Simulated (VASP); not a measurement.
Write the native input for VASP 6.6.1 that does the following.

- Task: single point
- Functional: LDA
- Potentials or basis: VASP PAW LDA potentials, release 64 (S, Ta_pv, W_sv, Se)
- Cutoff: 400 eV
- k mesh: 12 × 12 × 1
- Occupations: gaussian, width 0.04 eV
- Spin: no spin polarisation
- Dipole correction: yes
- Further INCAR settings: ALGO = Normal; EDIFF = 1e-06; NBANDS = 34; NELMDL = -8

The structure of TaWSeS3 (an interface model) lies in POSCAR:

```
TaWSeS3
1.0
    3.2296401448      0.0000000000      0.0000000000
   -1.6148200724      2.7969504105      0.0000000000
    0.0000000000      0.0000000000     24.3200000000
S Ta W Se
3 1 1 1
Direct
    0.6666666667      0.3333333333      0.3132686921
    0.6666666667      0.3333333333      0.4421037084
    0.0000000000      0.0000000000      0.5552389148
    0.3333333333      0.6666666667      0.3779307606
    0.3333333333      0.6666666667      0.6171962447
    0.0000000000      0.0000000000      0.6864491793
```

These files were run (other wordings do the same):

INCAR

```
SYSTEM = TaWSeS3
PREC = Accurate
ENCUT = 400
EDIFF = 1E-6
ISMEAR = 0
SIGMA = 0.04
LREAL = .FALSE.
LASPH = .TRUE.
NELM = 120
ALGO = Normal
ISIF = 2
LWAVE = .FALSE.
LCHARG = .FALSE.
LDIPOL = .TRUE.
IDIPOL = 3
DIPOL = 0.5 0.5 0.499
GGA = CA
NBANDS = 34
GGA_COMPAT = .FALSE.
NELMDL = -8
```

KPOINTS

```
Automatic mesh
0
G
  12 12 1
  0 0 0
```

Potentials or basis: VASP PAW LDA potentials, release 64 (S, Ta_pv, W_sv, Se).

Launch:

```console
$ cat potpaw_LDA.64/S/POTCAR potpaw_LDA.64/Ta_pv/POTCAR potpaw_LDA.64/W_sv/POTCAR potpaw_LDA.64/Se/POTCAR > POTCAR
$ mpirun -np 1 vasp_std > vasp.out
```

Results of the run:

The largest force is 0.103 eV/Å and the band gap on the k mesh is zero (an odd number of electrons rules out a gap without spin polarisation).

Caveat: spin-orbit coupling is left out, which moves the levels of the heavy elements; an odd number of electrons without spin polarisation forces a metal; a magnetic or distorted state may lie lower.

It took 5 min on 1 thread of Intel(R) Xeon(R) Processor (Emerald Rapids) (shared host), peak memory 0.3 GiB.
